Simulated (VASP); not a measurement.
# Si3N2 (P6/mmm) in VASP: single point with PBE

Aim: the single point of Si3N2 with PBE.

Everything below comes from runs of VASP 6.6.1. Logs are shortened: lines on timing, memory, paths and dates and some standing lists are left out, and cuts for length are marked.

### 1 The cell of the first run

It takes space group P6/mmm (No. 191, hexagonal). Conventional cell: a = 4.763 Å, b = 4.763 Å, c = 3.383 Å, α = 90.00°, β = 90.00°, γ = 120.00°. Within 2.2 Å of Si (site symmetry -6m2) lie 2 N at 1.69 Å. Within 3.6 Å of Si (site symmetry 6/mmm) lie 6 N at 2.75 Å and 14 Si at 3.23 to 3.38 Å. N (site symmetry -6m2) has 2 Si at 1.69 Å within 2.2 Å.

The cell was generated, and may not be a known phase.

### 2 Single point, PBE

Contents of INCAR:

```
SYSTEM = Si3N2
ALGO = Normal
EDIFF = 1E-6
ENCUT = 600
GGA = PE
GGA_COMPAT = .FALSE.
ISIF = 2
ISMEAR = 0
LASPH = .TRUE.
LCHARG = .TRUE.
LELF = .TRUE.
LREAL = .FALSE.
LVHAR = .TRUE.
LWAVE = .FALSE.
NBANDS = 19
NELM = 120
PREC = Accurate
SIGMA = 0.2
```

Contents of KPOINTS:

```
k-points
0
G
  4 4 4
  0 0 0
```

Contents of POSCAR:

```
Si3N2
1.0
    4.7629786209      0.0000000032      0.0000000000
   -2.3814893133      4.1248604818      0.0000000000
    0.0000000000      0.0000000000      3.3829841569
Si N
3 2
Direct
    0.3333333333      0.6666666667      0.0000000000
    0.6666666667      0.3333333333      0.0000000000
    0.0000000000      0.0000000000      0.5000000000
    0.3333333333      0.6666666667      0.5000000000
    0.6666666667      0.3333333333      0.5000000000
```

Potentials or basis: VASP PAW PBE potentials, release 64 (Si, N).

Launch:

```
> cat potpaw_PBE.64/Si/POTCAR potpaw_PBE.64/N/POTCAR > POTCAR
> mpirun -np 1 vasp_std > vasp.out
```

OUTCAR:

```text
SYSTEM = Si3N2
   EDIFF = 1E-6
   ENCUT = 600
   GGA = PE
   ISIF = 2
   ISMEAR = 0
   LASPH = .TRUE.
   LREAL = .FALSE.
   NELM = 120
   PREC = Accurate

 ion  position               nearest neighbor table
   1  0.333  0.667  0.000-   4 1.69   4 1.69   2 2.75   2 2.75   2 2.75
   2  0.667  0.333  0.000-   5 1.69   5 1.69   1 2.75   1 2.75   1 2.75
   3  0.000  0.000  0.500-
   4  0.333  0.667  0.500-   1 1.69   1 1.69
   5  0.667  0.333  0.500-   2 1.69   2 1.69

  LATTYP: Found a hexagonal cell.
 ALAT       =     4.7629786209
 C/A-ratio  =     0.7102665005

  Lattice vectors:

 A1 = (   4.7629786209,   0.0000000032,   0.0000000000)
 A2 = (  -2.3814893133,   4.1248604818,   0.0000000000)
 A3 = (   0.0000000000,   0.0000000000,   3.3829841569)

Analysis of symmetry for initial positions (statically):
=====================================================================
 Subroutine PRICEL returns:
 Original cell was already a primitive cell.

 Routine SETGRP: Setting up the symmetry group for a
 hexagonal supercell.

 Subroutine GETGRP returns: Found 24 space group operations
 (whereof 24 operations were pure point group operations)
 out of a pool of 24 trial point group operations.

The static configuration has the point symmetry D_6h.

Analysis of symmetry for dynamics (positions and initial velocities):
=====================================================================
 Subroutine PRICEL returns:
 Original cell was already a primitive cell.

 Routine SETGRP: Setting up the symmetry group for a
 hexagonal supercell.

 Subroutine GETGRP returns: Found 24 space group operations
 (whereof 24 operations were pure point group operations)
 out of a pool of 24 trial point group operations.

The dynamic configuration has the point symmetry D_6h.

 Subroutine INISYM returns: Found 24 space group operations
 (whereof 24 operations are pure point group operations),
 and found     1 'primitive' translations

----------------------------------------------------------------------------------------

                                     Primitive cell

  volume of cell :      66.4642

  direct lattice vectors                    reciprocal lattice vectors
     4.762978621  0.000000003  0.000000000     0.209952653  0.121216221  0.000000000
    -2.381489313  4.124860482  0.000000000    -0.000000000  0.242432442  0.000000000
     0.000000000  0.000000000  3.382984157     0.000000000  0.000000000  0.295597010

  length of vectors
     4.762978621  4.762978621  3.382984157     0.242432442  0.242432442  0.295597010

  position of ions in fractional coordinates (direct lattice)
     0.333333333  0.666666667  0.000000000
     0.666666667  0.333333333  0.000000000
     0.000000000  0.000000000  0.500000000
     0.333333333  0.666666667  0.500000000
     0.666666667  0.333333333  0.500000000

  ion indices of the primitive-cell ions
   primitive index   ion index
                 1           1
                 2           2
                 3           3
                 4           4
                 5           5

----------------------------------------------------------------------------------------

 KPOINTS: k-points

Automatic generation of k-mesh.
 Grid dimensions read from file:
 generate k-points for:    4    4    4

 Generating k-lattice:

  Cartesian coordinates                     Fractional coordinates (reciprocal lattice)
     0.052488163  0.030304055  0.000000000     0.250000000  0.000000000  0.000000000
    -0.000000000  0.060608111  0.000000000    -0.000000000  0.250000000  0.000000000
     0.000000000  0.000000000  0.073899252     0.000000000  0.000000000  0.250000000

  Length of vectors
     0.060608111  0.060608111  0.073899252

  Shift w.r.t. Gamma in fractional coordinates (k-lattice)
     0.000000000  0.000000000  0.000000000

 Subroutine IBZKPT returns following result:
 ===========================================

 Found     12 irreducible k-points:

 Following reciprocal coordinates:
            Coordinates               Weight
  0.000000  0.000000  0.000000      1.000000
  0.250000  0.000000  0.000000      6.000000
  0.500000  0.000000  0.000000      3.000000
  0.250000  0.250000  0.000000      6.000000
  0.000000  0.000000  0.250000      2.000000
  0.250000  0.000000  0.250000     12.000000
  0.500000  0.000000  0.250000      6.000000
  0.250000  0.250000  0.250000     12.000000
  0.000000  0.000000  0.500000      1.000000
  0.250000  0.000000  0.500000      6.000000
  0.500000  0.000000  0.500000      3.000000
  0.250000  0.250000  0.500000      6.000000
   k-points           NKPTS =     12   k-points in BZ     NKDIM =     12   number of bands    NBANDS=     19
   number of dos      NEDOS =    301   number of ions     NIONS =      5
   total plane-waves  NPLWV =  44800
   dimension x,y,z NGX =    40 NGY =   40 NGZ =   28
   dimension x,y,z NGXF=    80 NGYF=   80 NGZF=   56
   ions per type =               3   2
   NGX,Y,Z   is equivalent  to a cutoff of  13.96, 13.96, 13.76 a.u.
   NGXF,Y,Z  is equivalent  to a cutoff of  27.92, 27.92, 27.52 a.u.
 SYSTEM =  Si3N2
   PREC   = accura    normal or accurate (medium, high low for compatibility)
   ISTART =      0    job   : 0-new  1-cont  2-samecut
   ICHARG =      2    charge: 1-file 2-atom 10-const
   ISPIN  =      1    spin polarized calculation?
   LNONCOLLINEAR =      F non collinear calculations
   LSORBIT =      F    spin-orbit coupling
   LASPH  =      T    aspherical Exc in radial PAW
   ENCUT  =  600.0 eV  44.10 Ry    6.64 a.u.   9.51  9.51  6.76*2*pi/ulx,y,z
   NELM   =    120;   NELMIN=  2; NELMDL= -5     # of ELM steps
   EDIFF  = 0.1E-05   stopping-criterion for ELM
   LREAL  =      F    real-space projection
[... 7 lines left out ...]
   TEBEG  =    0.0;   TEEND  =   0.0 temperature during run
   PSTRESS=    0.0 pullay stress
   NELECT =      22.0000    total number of electrons
   NUPDOWN=      -1.0000    fix difference up-down
   EMIN   =  10.00;   EMAX   =-10.00  energy-range for DOS
   EFERMI =   0.00;   METHOD = LEGACY
   ISMEAR =     0;   SIGMA  =   0.20  broadening in eV -4-tet -1-fermi 0-gaus
   EFERMI_NEDOS =   21; number of points for ismear=-14 and -15
   IALGO  =     38    algorithm
   IMIX   =      4    mixing-type and parameters
     AMIX     =   0.40;   BMIX     =  1.00
     AMIX_MAG =   1.60;   BMIX_MAG =  1.00
  volume/ion in A,a.u.               =      13.29        89.70
  Fermi-wavevector in a.u.,A,eV,Ry     =   1.132452  2.140024 17.448755  1.282447
  Thomas-Fermi vector in A             =   2.269153
   LORBIT       =      0    0 simple, 1 ext, 2 COOP (PROOUT), +10 PAW based schemes
   GGA     = PE    functional components
   LHFCALC =     F    Hartree Fock is set to
   AEXX    =    0.0000 exact exchange contribution
   IVDW    =     0    specifies the selected vdW correction
   LEPSILON=     F    determine dielectric tensor
   LRPA    =     F    only Hartree local field effects (RPA)
 non-spin polarized calculation
 Gauss-broadening in eV      SIGMA  =   0.20
  energy-cutoff  :      600.00
  volume of cell :       66.46
 maximum number of plane-waves:      2270
 NGX is ok and might be reduce to    40

 number of electron      21.9999999 magnetization

 Free energy of the ion-electron system (eV)
  ---------------------------------------------------
  ext. energy  EPLUGINS =         0.00000000
  ---------------------------------------------------
  free energy    TOTEN  =       -28.91031320 eV

  energy without entropy =      -28.85556770  energy(sigma->0) =      -28.88294045

 E-fermi :   6.8273     XC(G=0): -10.6736

 val. band max:        6.7854480081   @ k =   0.2500   0.0000   0.2500
 cond. band min:       6.9342926642   @ k =   0.5000   0.0000   0.2500
 fundamental gap:      0.1488446561
 Fermi energy:         6.8272575933

 k-point     1 :       0.0000    0.0000    0.0000
  band No.  band energies     occupation
      1     -10.1073      2.00000
      2      -8.0416      2.00000
      3      -0.1502      2.00000
      4      -0.0375      2.00000
      5       1.1398      2.00000
      6       1.2352      2.00000
[... 11 lines left out ...]
     18      14.3945      0.00000
     19      15.2826      0.00000

 k-point     2 :       0.2500    0.0000    0.0000
  band No.  band energies     occupation
      1      -9.8606      2.00000
      2      -8.3403      2.00000
      3      -1.0847      2.00000
      4       0.1115      2.00000
      5       0.5684      2.00000
      6       0.9840      2.00000
[... 11 lines left out ...]
     18      14.5742      0.00000
     19      15.1207      0.00000

 k-point     3 :       0.5000    0.0000    0.0000
  band No.  band energies     occupation
      1      -9.4369      2.00000
      2      -8.8109      2.00000
      3      -1.7746      2.00000
      4       0.1855      2.00000
      5       0.3567      2.00000
      6       0.7329      2.00000
[... 11 lines left out ...]
     18      14.6238      0.00000
     19      15.2971      0.00000

 k-point     4 :       0.2500    0.2500    0.0000
  band No.  band energies     occupation
      1      -9.4525      2.00000
      2      -8.7871      2.00000
      3      -2.0156      2.00000
      4       0.3523      2.00000
      5       0.7384      2.00000
      6       1.1975      2.00000
[... 143 lines left out ...]
     18      13.9212      0.00000
     19      16.9713      0.00000

 k-point    11 :       0.5000    0.0000    0.5000
  band No.  band energies     occupation
      1      -8.4371      2.00000
      2      -7.9353      2.00000
      3      -3.4354      2.00000
      4      -2.5289      2.00000
      5       0.1062      2.00000
      6       2.0492      2.00000
[... 11 lines left out ...]
     18      13.7240      0.00000
     19      13.8231      0.00000

 k-point    12 :       0.2500    0.2500    0.5000
  band No.  band energies     occupation
      1      -8.4470      2.00000
      2      -7.9217      2.00000
      3      -3.4661      2.00000
      4      -2.4675      2.00000
      5      -0.0957      2.00000
      6       2.6148      2.00000
[... 11 lines left out ...]
     18      13.8931      0.00000
     19      15.6569      0.00000

------------------------ aborting loop because EDIFF is reached ----------------------------------------

  FORCE on cell =-STRESS in cart. coord.  units (eV):
  Direction    XX          YY          ZZ          XY          YZ          ZX
  --------------------------------------------------------------------------------------
  -------------------------------------------------------------------------------------
  Total        0.1083907      0.1083907     -0.0919057     -0.0000000      0.0000000      0.0000000
  in kB        2.6128504      2.6128504     -2.2154669     -0.0000000      0.0000000      0.0000000
  external PRESSURE =       1.0034113 kB  Pullay stress =       0.0000000 kB

 VOLUME and BASIS-vectors are now :
 -----------------------------------------------------------------------------
  energy-cutoff  :      600.00
  volume of cell :       66.46
      direct lattice vectors                 reciprocal lattice vectors
     4.762978621  0.000000003  0.000000000     0.209952653  0.121216221  0.000000000
    -2.381489313  4.124860482  0.000000000    -0.000000000  0.242432442  0.000000000
     0.000000000  0.000000000  3.382984157     0.000000000  0.000000000  0.295597010

 POSITION                                       TOTAL-FORCE (eV/Angst)
 -----------------------------------------------------------------------------------
     -0.00000      2.74991      0.00000         0.000000      0.000000     -0.000000
      2.38149      1.37495      0.00000         0.000000     -0.000000      0.000000
      0.00000      0.00000      1.69149         0.000000      0.000000     -0.000000
     -0.00000      2.74991      1.69149        -0.000000     -0.000000      0.000000
      2.38149      1.37495      1.69149         0.000000      0.000000     -0.000000
 -----------------------------------------------------------------------------------
    total drift:                               -0.000000      0.000000      0.000000

  FREE ENERGIE OF THE ION-ELECTRON SYSTEM (eV)
  ---------------------------------------------------
  free  energy   TOTEN  =       -28.9103131962 eV

  energy  without entropy=      -28.8555677009  energy(sigma->0) =      -28.88294045
```

Run time: 20 s. Hardware: 1 thread of Intel Xeon 8481C, shared host; peak memory 0.2 GiB.

Results:

- Free energy: -28.9103 eV
- Pressure: 0.1 GPa
- Band gap on the k mesh: zero (bands 11 and 12 overlap by 4.00 eV)

Caveat: the k points lie up to 0.46 Å⁻¹ apart, too coarse for converged energies and pressures of a metal.

The gap in the log of VASP goes by the Fermi energy; the results here count the filled bands.